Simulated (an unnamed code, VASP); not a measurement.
# One calculation of CsCl, two programs

INCAR

```
SYSTEM = CsCl
PREC = Accurate ; ENCUT = 500
EDIFF = 1E-6 ; ISMEAR = 0
SIGMA = 0.05 ; LREAL = .False.
LASPH = .True. ; NELM = 120
ALGO = Normal ; ISIF = 2
LWAVE = .False. ; LCHARG = .True.
GGA = PE ; LELF = .True.
LVHAR = .True. ; NBANDS = 15
GGA_COMPAT = .False.
```

File KPOINTS:

```
regular mesh
0
Gamma
  6 6 6
  0 0 0
```

File POSCAR:

```
CsCl
1.0
    4.3291500000      0.0000000000      0.0000000000
    0.0000000000      4.3291500000      0.0000000000
    0.0000000000      0.0000000000      4.3291500000
Cs Cl
1 1
Direct
    0.0000000000      0.0000000000      0.0000000000
    0.5000000000      0.5000000000      0.5000000000
```

Input for the unnamed code:

```yaml
crystal:
  lattice:
    - [4.32915, 0.0, 0.0]
    - [0.0, 4.32915, 0.0]
    - [0.0, 0.0, 4.32915]
  atoms:
    - { symbol: Cs, position: [0.0, 0.0, 0.0] }
    - { symbol: Cl, position: [0.5, 0.5, 0.5] }
basis:
  ecutwfc: 420
kpoints:
  mp_grid: { grid: [6, 6, 6] }
hamiltonian:
  xc: pbe
scf:
  occupations: { method: gaussian, width: 0.05 }
output:
  forces: true
  stress: true
  eigenvalues: true
```

Change from the starting cell: strain +0.050 along x and y, +0.050 along z, atoms carried along.

Alike in both runs: task single point; functional PBE; k mesh 6 × 6 × 6; occupations gaussian, width 0.05 eV; no spin polarisation.

|  | VASP | unnamed code |
| --- | --- | --- |
| version | VASP 6.6.1 | unnamed code |
| potentials or method | VASP PAW PBE potentials, release 64 (Cs_sv, Cl), cutoff 500 eV | scalar-relativistic, plane waves, PAW |
| valence electrons in the cell | 16 | 16 |

```tsv
	VASP	unnamed code	unnamed code less VASP
gap on the k mesh at the Fermi level (eV)	4.65	4.66	+0.010
least direct gap on the mesh (eV)	4.65	4.66	+0.007
pressure (GPa)	-1.0	-1.0	0.00
```

With one functional, cell and mesh, what is left measures potentials, basis and numerics.

Neither program's run includes spin-orbit coupling.

Time and hardware:

|  | unnamed code | VASP |
| --- | --- | --- |
| wall time | 1.5 s | not given |
| run on | 1 thread | 1 core |
| processor | Arm Neoverse V1 | Intel Xeon 8259CL |
| launch command | `dft run input.yaml --threads 1 --pin off --max-ram 2560MiB --backend cpu --events-out ev --progress --plain --runs-dir out` | `mpirun -np 1 vasp_std > vasp.out` |

Each time is that of a single run on a host shared with other jobs, which can slow it. A run may also have computed things that aren't shown. The unnamed code was a development build.
